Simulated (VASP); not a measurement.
Wanted: the native input for a VASP 6.6.1 run.

* Task: single point
* Functional: PBE
* Potentials or basis: VASP PAW PBE potentials, release 64 (Ta_pv, H)
* Cutoff: 500 eV
* k mesh: 6 × 6 × 4
* Occupations: gaussian, width 0.1 eV
* Spin: no spin polarisation
* Dipole correction: no
* Further INCAR settings: ALGO = Normal; EDIFF = 1e-06; NBANDS = 18

The structure of Ta2H lies in POSCAR:

```
Ta2H
1.0
    2.7355104900      0.0000000000      0.0000000000
   -1.3677552500      2.3690215800      0.0000000000
    0.0000000000      0.0000000000      5.2141632800
Ta H
2 1
Direct
    0.0000000000      0.0000000000      0.2223419400
    0.0000000000      0.0000000000      0.7776580600
    0.0000000000      0.0000000000      0.5000000000
```

The cell was generated, and may not be a known phase.

The input as run:

INCAR

```
PREC     = Accurate       # precision mode
ENCUT    = 500            # plane-wave cutoff, eV
EDIFF    = 1E-6           # SCF threshold, eV
ISMEAR   = 0              # smearing method
SIGMA    = 0.1            # smearing width, eV
LREAL    = False          # projectors in reciprocal space
LASPH    = True           # aspherical terms in the spheres
NELM     = 120            # most SCF steps
ALGO     = Normal         # electronic algorithm
ISIF     = 2              # what is computed and relaxed
LWAVE    = False          # write WAVECAR
LCHARG   = True           # write CHGCAR
GGA      = PE             # functional
LELF     = True           # ELF
LVHAR    = True         
NBANDS   = 18             # bands
GGA_COMPAT= False
```

KPOINTS

```
regular mesh
0
Gamma
  6 6 4
```

Potentials or basis: VASP PAW PBE potentials, release 64 (Ta_pv, H).

Launch:

```console
$ cat potpaw_PBE.64/Ta_pv/POTCAR potpaw_PBE.64/H/POTCAR > POTCAR
$ mpirun -np 1 vasp_std > vasp.out
```

Results of the run:

```json
{
 "Pressure": "81.5 GPa",
 "Largest force": "0.291 eV/Å",
 "Band gap on the k mesh": "zero (an odd number of electrons rules out a gap without spin polarisation)"
}
```

Caveat: the k points lie up to 0.44 Å⁻¹ apart, too coarse for converged energies and pressures of a metal; spin-orbit coupling is left out, which moves the levels of the heavy elements.

Wall time 11 s on 1 thread of Intel(R) Xeon(R) Processor (Emerald Rapids), with other jobs on the host, peak memory 0.15 GiB.
